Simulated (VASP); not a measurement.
Crystal: VO2.

```
V O
1.0
     4.53705    0.00000    0.00000
     0.00000    4.53705    0.00000
     0.00000    0.00000    3.06461
V O
2 4
Direct
  0.50000 0.50000 0.50000
  0.00000 0.00000 0.00000
  0.20036 0.79964 0.50000
  0.79964 0.20036 0.50000
  0.70036 0.70036 0.00000
  0.29964 0.29964 0.00000
```

Base run:

```yaml
Program: VASP 6.6.1
Functional: BLYP
Dispersion: D3(BJ)
Potentials_or_basis: VASP PAW PBE potentials, release 64 (V_sv, O)
Cutoff: 600 eV
k_mesh: 6 × 6 × 9
Occupations: fermi-dirac, width 0.05 eV
Spin: collinear spin, ferromagnetic start
Starting_moments: "[2.0, 2.0, 0.0, 0.0, 0.0, 0.0] μB"
```

Its results: band gap on the k mesh zero (filled and empty bands overlap); pressure -13.8 GPa; net moment 2.00 μB per cell; site moments V +1.08; O -0.06 μB; largest force 0.205 eV/Å.

**Question.** The run is repeated on the same cell with these changes: functional from BLYP to revPBE. What comes out?

**Answer.** Band gap on the k mesh zero (filled and empty bands overlap); pressure -15.4 GPa; net moment 2.00 μB per cell; site moments V +1.11; O -0.08 μB; largest force 0.215 eV/Å.

Caveats: the PAW data sets were made with another functional, which shifts forces and pressure a little; semilocal functionals often make such compounds metallic where correlation or magnetic order opens a gap, which also shifts bond lengths; the stress differs along the axes, from -24 to -9 GPa (at least some runs); the stress differs along the axes, from -26 to -10 GPa (at least some runs).

Wall-clock times with 6 atoms in the input: revPBE+D3(BJ) single point, 94 s; BLYP+D3(BJ) single point, 1.8 min. They ran on one MPI rank of Intel Xeon 6975P-C (Granite Rapids). Launch command: `mpirun -np 1 vasp_std > vasp.out`. Each time covers all that its run computed. The hosts were shared, so the times are rough.
